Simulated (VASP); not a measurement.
Ir3O, 4 atoms in the cell. Symmetry: Pm-3m, No. 221, cubic system. The conventional cell has a = 3.601 Å, b = 3.601 Å, c = 3.601 Å, α = 90.00°, β = 90.00°, γ = 90.00°. Within 3.4 Å of Ir (site symmetry 4/mmm) lie 8 Ir at 2.55 Å and 4 O at 2.55 Å. Within 3.4 Å of O (site symmetry m-3m) lie 12 Ir at 2.55 Å. 

```yaml
Program: VASP 6.6.1
Task: relaxation of cell and atoms
Functional: PBE
Potentials_or_basis: VASP PAW PBE potentials, release 64 (Ir, O)
Cutoff: 600 eV
k_mesh: 6 × 6 × 6
Occupations: gaussian, width 0.1 eV
Spin: collinear spin, ferromagnetic start
Starting_moments: "[0.4, 0.4, 0.4, 0.57] μB"
Dipole_correction: no
Further_INCAR_settings: ALGO = Normal; EDIFF = 1e-06; IBRION = 2; EDIFFG = -0.04; NSW = 90; ISIF = 3
```

Potentials or basis: VASP PAW PBE potentials, release 64 (Ir, O).

Command:

```sh
$ cat potpaw_PBE.64/Ir/POTCAR potpaw_PBE.64/O/POTCAR > POTCAR
$ mpirun -np 1 vasp_std > vasp.out
```

Hardware: 1 thread of Intel(R) Xeon(R) Platinum 8375C CPU @ 2.90GHz (Ice Lake), on a shared host.

How long does it take, and how much memory?

Wall time 6.4 min on 1 thread of Intel(R) Xeon(R) Platinum 8375C CPU @ 2.90GHz (Ice Lake) (shared host), peak memory 0.22 GiB. Counts: scf iterations 77, k points 20, ion steps 5.
